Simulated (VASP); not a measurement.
## Mg: relaxation of cell and atoms with PBE

Crystal: Mg.

```xyz
1
Lattice="2.9500 0.0000 0.0000 0.0000 2.9500 0.0000 0.0000 0.0000 2.9500" Properties=species:S:1:pos:R:3 pbc="T T T"
Mg    0.0000    0.0000    0.0000
```

This isn't the form of Mg at room conditions, which is hcp.

```json
{
  "Program": "VASP 6.6.1",
  "Task": "relaxation of cell and atoms",
  "Functional": "PBE",
  "Potentials or basis": "VASP PAW PBE potentials, release 64 (Mg)",
  "Cutoff": "600 eV",
  "k mesh": "15 × 15 × 15",
  "Occupations": "fermi-dirac, width 0.05 eV",
  "Spin": "no spin polarisation",
  "Target pressure": "10 GPa",
  "Dipole correction": "no",
  "Further INCAR settings": "ALGO = Normal; EDIFF = 1e-07; IBRION = 2; EDIFFG = -0.01; NSW = 50; ISIF = 3"
}
```

```json
{"Relaxed volume": "21.17 Å³/atom", "Relaxed cell": "a = 2.766 Å, b = 2.766 Å, c = 2.766 Å, α = 90.00°, β = 90.00°, γ = 90.00°", "Space group after relaxing (to 0.1 Å)": "Pm-3m (No. 221)", "Energy change on relaxing (the run minimises the enthalpy)": "+150.2 meV/atom", "Ionic steps": "3", "Pressure after relaxing": "10.0 GPa", "Band gap on the k mesh": "zero (bands 1 and 2 overlap by 6.40 eV)"}
```

Step by step:
```csv
step,energy change (eV),largest force (eV/Å),pressure (GPa),volume (Å³)
1,0.0000,0.0000,1.83,25.67
2,0.1543,0.0000,10.19,21.11
3,0.1502,0.0000,10.01,21.17
```

Final structure:
```
Mg
1.0
     2.76643    0.00000    0.00000
     0.00000    2.76643    0.00000
     0.00000    0.00000    2.76643
Mg
1
Direct
  0.00000 0.00000 0.00000
```

Levels at points of the mesh, in eV from the Fermi level:
| k point | band 1 | band 2 | band 3 | band 4 | band 5 |
| --- | --- | --- | --- | --- | --- |
| (0.00, 0.00, 0.00) | -7.28 | 9.04 | 9.04 | 11.47 | 11.47 |

Wall time 24 s on 1 thread of Intel Xeon 8481C (shared host), peak memory 0.15 GiB.

Caveat: the cell is relaxed towards a set pressure, so the run minimises the enthalpy, not the energy; the volume moved by over 15 % at a fixed basis, so the end points are rough.
